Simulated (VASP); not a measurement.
Input of a VASP 6.6.1 run:

The input INCAR:

```
  ALGO = Normal
  EDIFF = 1E-6
  ENCUT = 500
  GGA = PE
  GGA_COMPAT = F
  ISIF = 2
  ISMEAR = 0
  LASPH = T
  LCHARG = T
  LELF = T
  LREAL = F
  LVHAR = T
  LWAVE = F
  NBANDS = 54
  NELM = 120
  PREC = Accurate
  SIGMA = 0.1
```

Contents of KPOINTS:

```
k-points
0
Gamma
  6 6 1
```

The input POSCAR:

```
Bi2Te2Pb2S3
1.0
    4.2578790000      0.0000000000      0.0000000000
   -2.1289400000      3.6874310000      0.0000000000
    0.0000000000      0.0000000000     16.9431000000
Bi Te Pb S
2 2 2 3
Direct
    0.0000000000      0.0000000000      0.1947700000
    0.0000000000      0.0000000000      0.8052300000
    0.3333330000      0.6666670000      0.9106000000
    0.6666670000      0.3333330000      0.0894000000
    0.3333330000      0.6666670000      0.6012300000
    0.6666670000      0.3333330000      0.3987700000
    0.3333330000      0.6666670000      0.2981700000
    0.6666670000      0.3333330000      0.7018300000
    0.0000000000      0.0000000000      0.5000000000
```

Potentials or basis: VASP PAW PBE potentials, release 64 (Bi_d, Te, Pb_d, S).

Command:

```sh
$ cat potpaw_PBE.64/Bi_d/POTCAR potpaw_PBE.64/Te/POTCAR potpaw_PBE.64/Pb_d/POTCAR potpaw_PBE.64/S/POTCAR > POTCAR
$ mpirun -np 1 vasp_std > vasp.out
```

Problem. Estimate the pressure.

Solution. 0.9 GPa.

Problem. What does it give for the largest force?

Solution. 0.055 eV/Å.

Problem. What does it give for the band gap on the k mesh?

Solution. 0.37 eV.

Forces on the atoms (eV/Å):
```
Bi   0.000  0.000  0.043
Bi   0.000  0.000 -0.043
Te   0.000  0.000  0.055
Te   0.000  0.000 -0.055
Pb   0.000  0.000  0.028
Pb   0.000  0.000 -0.028
S    0.000  0.000  0.051
S    0.000  0.000 -0.051
S    0.000  0.000  0.000
```

Caveat: spin-orbit coupling is left out, which moves the levels of the heavy elements; this functional lacks dispersion, which binds layers or chains, so the pressure and a relaxed spacing across them are unreliable.

Time and hardware: the PBE single point behind this (9 atoms in its input) took 2 min of wall time on one MPI rank of Intel Xeon (Emerald Rapids). The host was shared, so the time is rough.
